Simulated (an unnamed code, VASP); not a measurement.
Two plane-wave programs on SiPbS3

```
Si Pb S
1.0
     4.65911    0.00000    0.00000
     0.00000    4.65911    0.00000
     0.00000    0.00000    6.14406
Si Pb S
1 1 3
Direct
  0.00000 0.00000 0.18937
  0.50000 0.50000 0.57980
  0.50000 0.50000 0.98024
  0.00000 0.50000 0.35530
  0.50000 0.00000 0.35530
```

Alike in both runs: functional PBE; k mesh 4 × 4 × 4; occupations gaussian, width 0.1 eV; no spin polarisation.

The unnamed code relaxed the structure, and its values are those at the end. VASP's run is a single point on that final structure, the one shown.

|  | VASP | unnamed code |
| --- | --- | --- |
| version | VASP 6.6.1 | unnamed code |
| potentials or method | VASP PAW PBE potentials, release 64 (Si, Pb_d, S) | scalar-relativistic, plane waves, PAW |
| plane-wave cutoff (eV) | 520 | 420 |
| valence electrons in the cell | 36 | 36 |

VASP gave:

| Item | Value |
| --- | --- |
| gap on the k mesh at the Fermi level (eV) | none |
| pressure (GPa) | 0.0 |
| rms of the force components (eV/Å) | 0.010 |

Problem. Estimate the unnamed code's values.

Solution. gap on the k mesh at the Fermi level (eV): none; pressure (GPa): 0.0; rms of the force components (eV/Å): 0.005.

A gap of «none» marks a metal or a gap that the smearing closes.

Spin-orbit coupling is off throughout.

How long it took:

|  | unnamed code | VASP |
| --- | --- | --- |
| wall time | 96 s | not given |
| run on | 1 thread | 1 core |
| processor | Arm Neoverse V1 | AMD EPYC 9R14 (Zen 4) |
| launch command | `dft run input.yaml --threads 1 --pin off --max-ram 2560MiB --backend cpu --events-out ev --progress --plain --runs-dir out` | `mpirun -np 1 vasp_std > vasp.out` |

Each time is that of a single run on a host shared with other jobs, which can slow it. The unnamed code's time covers its whole relaxation, of 18 steps. The unnamed code was a development build. These times show the scale of the cost.
